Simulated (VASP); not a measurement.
Wanted: the native input for a VASP 6.6.1 run.

| Item | Value |
| --- | --- |
| Task | single point |
| Functional | PBE |
| Potentials or basis | VASP PAW PBE potentials, release 64 (Al, Cl) |
| Cutoff | 500 eV |
| k mesh | 6 × 6 × 8 |
| Occupations | gaussian, width 0.1 eV |
| Spin | no spin polarisation |
| Dipole correction | no |
| Further INCAR settings | ALGO = Normal; EDIFF = 1e-06; NBANDS = 28; ISYM = 0 |

The structure of AlCl5 lies in POSCAR:

```
AlCl5
1.0
    6.6587159202      0.0000000000      0.0000000000
   -3.3293579601      5.7666171435      0.0000000000
    0.0000000000      0.0000000000      4.2158782975
Al Cl
1 5
Direct
    0.0000000000      0.0000000000      0.0000000000
    0.0000000000      0.5000000000      0.5000000000
    0.3333333333      0.6666666667      0.0000000000
    0.6666666667      0.3333333333      0.0000000000
    0.5000000000      0.0000000000      0.5000000000
    0.5000000000      0.5000000000      0.5000000000
```

The input as run:

INCAR

```
  PREC = Accurate
  ENCUT = 500
  EDIFF = 1E-6
  ISMEAR = 0
  SIGMA = 0.1
  LREAL = False
  LASPH = True
  NELM = 120
  ALGO = Normal
  ISIF = 2
  LWAVE = False
  LCHARG = False
  GGA = PE
  NBANDS = 28
  ISYM = 0
  GGA_COMPAT = False
```

KPOINTS

```
regular mesh
0
Gamma
  6 6 8
```

Potentials or basis: VASP PAW PBE potentials, release 64 (Al, Cl).

The run is started by

```sh
$ cat potpaw_PBE.64/Al/POTCAR potpaw_PBE.64/Cl/POTCAR > POTCAR
$ mpirun -np 1 vasp_std > vasp.out
```

It gave:

```json
{
 "Pressure": "-0.1 GPa",
 "Band gap on the k mesh": "zero (bands 19 and 20 overlap by 0.78 eV)"
}
```

Run time: 12 min on 1 thread of Intel(R) Xeon(R) Platinum 8259CL CPU @ 2.50GHz (Skylake/Cascade Lake), on a shared host, peak memory 0.57 GiB.
